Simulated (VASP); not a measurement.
I: single point with r2SCAN+D4

Crystal: I.

```xyz
1
Lattice="0.0000 2.3363 3.7669 2.2125 0.0000 3.7669 2.2125 2.3363 0.0000" Properties=species:S:1:pos:R:3 pbc="T T T"
I     0.0000    0.0000    0.0000
```

```
Program             : VASP 6.6.1
Task                : single point
Functional          : r2SCAN
Dispersion          : D4
Potentials or basis : VASP PAW PBE potentials, release 64 (I)
Cutoff              : 550 eV
k mesh              : 11 × 11 × 11
Occupations         : gaussian, width 0.05 eV
Spin                : no spin polarisation
```

The pressure is -0.1 GPa and the band gap on the k mesh is zero (an odd number of electrons rules out a gap without spin polarisation). The dispersion energy per atom is -0.128 eV.

Levels at points of the mesh, in eV from the Fermi level:
| k point | band 2 | band 3 | band 4 | band 5 | band 6 | band 7 |
| --- | --- | --- | --- | --- | --- | --- |
| (0.00, 0.00, 0.00) | -1.95 | 0.83 | 1.06 | 5.19 | 7.85 | 8.97 |

Wall time 8.7 min on 1 thread of AMD EPYC 7R43 64-Core Processor (Zen 3) (shared host), peak memory 0.22 GiB.

Caveat: the PAW data sets were made with another functional, which shifts forces and pressure a little; spin-orbit coupling is left out, which moves the levels of the heavy elements; an odd number of electrons without spin polarisation forces a metal; a magnetic or distorted state may lie lower.
